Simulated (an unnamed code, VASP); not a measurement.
## Two plane-wave programs on Co

The input INCAR:

```
  PREC = Accurate
  ENCUT = 520
  EDIFF = 1E-7
  ISMEAR = -1
  SIGMA = 0.05
  LREAL = F
  LASPH = T
  NELM = 150
  ALGO = Normal
  ISIF = 2
  LWAVE = F
  LCHARG = T
  ISPIN = 2
  MAGMOM = 1.577 1.603 1.603
  LORBIT = 11
  LMAXMIX = 4
  GGA = CA
  LELF = T
  LVHAR = T
  NBANDS = 24
```

KPOINTS

```
regular mesh
0
Gamma
  11 11 15
```

Contents of POSCAR:

```
Co
1.0
    3.9557931010      0.0000000000      0.0000000000
   -1.9778965505      3.4258173176      0.0000000000
    0.0000000000      0.0000000000      2.4384677092
Co
3
Direct
    0.0000000000      0.0000000000      0.0000000000
    0.3333333333      0.6666666667      0.5000000000
    0.6666666667      0.3333333333      0.5000000000
```

Input for the unnamed code:

```yaml
crystal:
  lattice:
    - [3.955793101, 0.0, 0.0]
    - [-1.9778965505, 3.4258173176, 0.0]
    - [0.0, 0.0, 2.4384677092]
  atoms:
    - { symbol: Co, position: [0.0, 0.0, 0.0], spin: 1.577 }
    - { symbol: Co, position: [0.3333333333, 0.6666666667, 0.5], spin: 1.603 }
    - { symbol: Co, position: [0.6666666667, 0.3333333333, 0.5], spin: 1.603 }
hamiltonian:
  xc: lda
  pseudopotentials:
    kind: paw
    paw:
      Co: "pseudopotentials/Co.paw"
basis:
  ecutwfc: 420
  fft_grid_basis: typed
kpoints:
  mp_grid: { grid: [11, 11, 15], shift: [0, 0, 0] }
magnetization:
  spin_polarized: true
scf:
  occupations: { method: fermi_dirac, width: 0.05 }
  lower_state_search: "off"
output:
  stress: true
```

Alike in both runs: task single point; functional LDA; k mesh 11 × 11 × 15; occupations fermi-dirac, width 0.05 eV; collinear spin.

```csv
,VASP,unnamed code
version,VASP 6.6.1,unnamed code
potentials or method,"VASP PAW LDA potentials, release 64 (Co)","plane waves (420 eV) with PAW, scalar-relativistic"
plane-wave cutoff (eV),520,420
valence electrons in the cell,27,51
```

|  | VASP | unnamed code | unnamed code less VASP |
| --- | --- | --- | --- |
| pressure (GPa) | -17.6 | -16.9 | +0.79 |
| traceless stress, the component that is largest in VASP (GPa) | 0.82 | 0.75 | -0.066 |
| net moment per atom (μB) | 1.60 | 1.63 | +0.026 |
| size of the moment on the site where the two differ most (μB) | 1.58 | 1.65 | +0.071 |

The unnamed code warns that its potentials were made for another functional, while VASP's fit it. LDA's correlation is that of Perdew and Zunger in VASP and of Perdew and Wang (1992) in the unnamed code. Site moments also hang on the region over which each program counts them. VASP's potentials hold 27 valence electrons a cell and the unnamed code's 51, so a difference there can come from the potentials and not from the codes.
